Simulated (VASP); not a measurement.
Here is a VASP 6.6.1 calculation.

File INCAR:

```
SYSTEM = SiH3Pt2S4
ALGO = Normal ; DIPOL = 0.5 0.5 0.543
EDIFF = 1E-6 ; ENCUT = 400
GGA = PS ; GGA_COMPAT = .FALSE.
IDIPOL = 3 ; ISIF = 2
ISMEAR = 0 ; ISPIN = 2
IVDW = 12 ; LASPH = .TRUE.
LCHARG = .FALSE. ; LDIPOL = .TRUE.
LMAXMIX = 4 ; LORBIT = 11
LREAL = .FALSE. ; LWAVE = .FALSE.
MAGMOM = 0 0 0 0 0 0 1 0 0 0 ; NBANDS = 40
NELM = 200 ; NELMDL = -8
PREC = Accurate ; SIGMA = 0.05
```

The input KPOINTS:

```
k-points
0
G
  9 9 1
  0 0 0
```

POSCAR

```
SiH3Pt2S4
1.0
    3.5431994800      0.0000000000      0.0000000000
   -1.7715997400      3.0685007600      0.0000000000
    0.0000000000      0.0000000000     27.3878102420
S Pt Si H
4 2 1 3
Direct
    0.6666666700      0.3333333300      0.3286133473
    0.3333333300      0.6666666700      0.4206031798
    0.6942355736      0.3522103248      0.4947455732
    0.2474353756      0.6274754918      0.5890833106
    0.0000000000      0.0000000000      0.3746082636
    0.0029455954      0.0021446645      0.5373622871
    0.9032227427      0.5686096305      0.6574722696
    0.4535806242      0.1983544302      0.6621837025
    0.1707298215      0.5796559748      0.7004705629
    0.8507146447     -0.0398282328      0.6608755297
```

Potentials or basis: VASP PAW PBE potentials, release 64 (S, Pt, Si, H).

Command:

```console
$ cat potpaw_PBE.64/S/POTCAR potpaw_PBE.64/Pt/POTCAR potpaw_PBE.64/Si/POTCAR potpaw_PBE.64/H/POTCAR > POTCAR
$ mpirun -np 1 vasp_std > vasp.out
```

Task: Estimate the largest force.

Result: 0.798 eV/Å.

Task: Estimate the dispersion energy per atom.

Result: -0.229 eV.

Task: What does it give for the net moment?

Result: 0.00 μB per cell.

Forces on the atoms (eV/Å):
```
S    0.048  0.050  0.599
S   -0.123 -0.060 -0.786
S    0.002  0.025  0.034
S   -0.008  0.002 -0.016
Pt   0.076  0.018  0.154
Pt   0.003 -0.026  0.018
Si  -0.020  0.008 -0.011
H   -0.006 -0.007  0.012
H    0.031 -0.010  0.012
H   -0.002  0.001 -0.017
```

Caveat: the PAW data sets were made with another functional, which shifts forces and pressure a little.

Cost: the PBEsol+D3(BJ) single point behind this (10 atoms in its input) took 52 min of wall time on one MPI rank of Intel Xeon 8259CL. The host was shared, so the time is rough.
